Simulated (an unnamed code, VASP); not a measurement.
# Si23H4O48 in VASP and in the unnamed code

```
Si O H
1.0
     9.83160    0.00000    0.00000
    -4.91580    8.51441    0.00000
     0.00000    0.00000   10.81820
Si O H
23 48 4
Cartesian
  2.6187 0.0083 1.7685
  -1.3010 2.3020 3.6317
  1.1100 2.0044 0.0011
  -2.2959 8.4953 7.1795
  8.4555 2.2679 9.0335
  1.1607 1.9456 5.4281
  0.1663 4.2805 1.8089
  6.0560 6.5358 3.6041
  -1.3042 6.2413 10.7820
  6.0521 6.5279 9.0085
  -1.3113 6.2633 5.3834
  7.5418 0.0366 1.8092
  3.5876 2.2741 3.5985
  6.0035 1.9755 0.0032
  7.5222 0.0105 7.2147
  3.5560 2.2628 9.0010
  6.0550 1.9907 5.4008
  5.0609 4.2643 1.8099
  1.1405 6.5592 3.5922
  3.6046 6.2743 0.0131
  5.0477 4.2535 7.2086
  1.1802 6.5494 8.9967
  3.5886 6.2623 5.4057
  -0.3396 1.7593 4.8275
  1.1130 3.1148 1.1890
  -0.7587 3.7016 3.0146
  1.6469 0.5951 0.5993
  2.1154 2.5070 4.2338
  3.5540 1.1785 2.3946
  -0.3884 1.7869 10.2309
  1.2584 2.9951 6.6710
  -0.7751 3.6528 8.4174
  1.6812 0.4890 5.9493
  2.0700 2.5188 9.6062
  3.5419 1.1618 7.8078
  -2.8046 6.0139 4.8015
  -1.3281 7.3940 1.1159
  -3.2266 7.9187 2.9590
  -0.7949 4.8520 0.6276
  -0.3512 6.8064 4.1821
  1.1203 5.4550 2.3964
  -2.7995 6.0025 10.1946
  -1.3057 7.3593 6.5885
  -3.2443 7.9187 8.3722
  -0.7779 4.8528 6.0088
  -0.3357 6.7013 9.5566
  1.3099 5.5210 7.7275
  4.5815 1.7426 4.7729
  5.9902 3.0897 1.1868
  4.1085 3.6883 2.9951
  6.5740 0.5885 0.6201
  7.0417 2.5475 4.2342
  8.4842 1.2054 2.4246
  4.5170 1.7422 10.2090
  5.9999 3.0845 6.6096
  4.0722 3.6809 8.3860
  6.5952 0.5883 6.0093
  6.9573 2.4923 9.6089
  8.4793 1.1633 7.8377
  2.1092 6.0271 4.7849
  3.5862 7.3948 1.1915
  1.6874 7.9663 2.9997
  4.1269 4.8655 0.6213
  4.5739 6.7870 4.2190
  6.0246 5.4119 2.4274
  2.1163 6.0368 10.2273
  3.5609 7.3612 6.6070
  1.6433 7.9978 8.4195
  4.1211 4.8526 6.0161
  4.5724 6.7827 9.6247
  6.0146 5.3940 7.8391
  1.7541 4.6639 7.8469
  0.5082 3.0321 7.3083
  0.1014 4.9807 6.4437
  -1.1762 4.0467 7.7146
```

Alike in both runs: task single point; functional PBE; dispersion D3(BJ); k mesh 1 × 1 × 1; occupations gaussian, width 0.02 eV; no spin polarisation.

|  | VASP | unnamed code |
| --- | --- | --- |
| version | VASP 6.6.1 | unnamed code |
| potentials or method | VASP PAW PBE potentials, release 64 (Si, O, H) | scalar-relativistic, plane waves, PAW |
| plane-wave cutoff (eV) | 520 | 420 |
| valence electrons in the cell | 384 | 384 |

VASP gave:

| Property | Result |
| --- | --- |
| gap on the k mesh at the Fermi level (eV) | 5.68 |
| least direct gap on the mesh (eV) | 5.68 |

Problem. Estimate the unnamed code's values.

Solution. gap on the k mesh at the Fermi level (eV): 5.69; least direct gap on the mesh (eV): 5.69.

Cost of the runs:

- unnamed code: 2 s of wall time on 4 threads of an AMD EPYC 9R45 (Zen 5), started by `dft run input.yaml --threads 4 --pin off --max-ram 16384MiB --backend cpu --events-out ev --progress --plain --runs-dir out`.

Each run was timed once on a shared host, so it is rough. A run may also have computed things that aren't shown. The unnamed code was a development build.
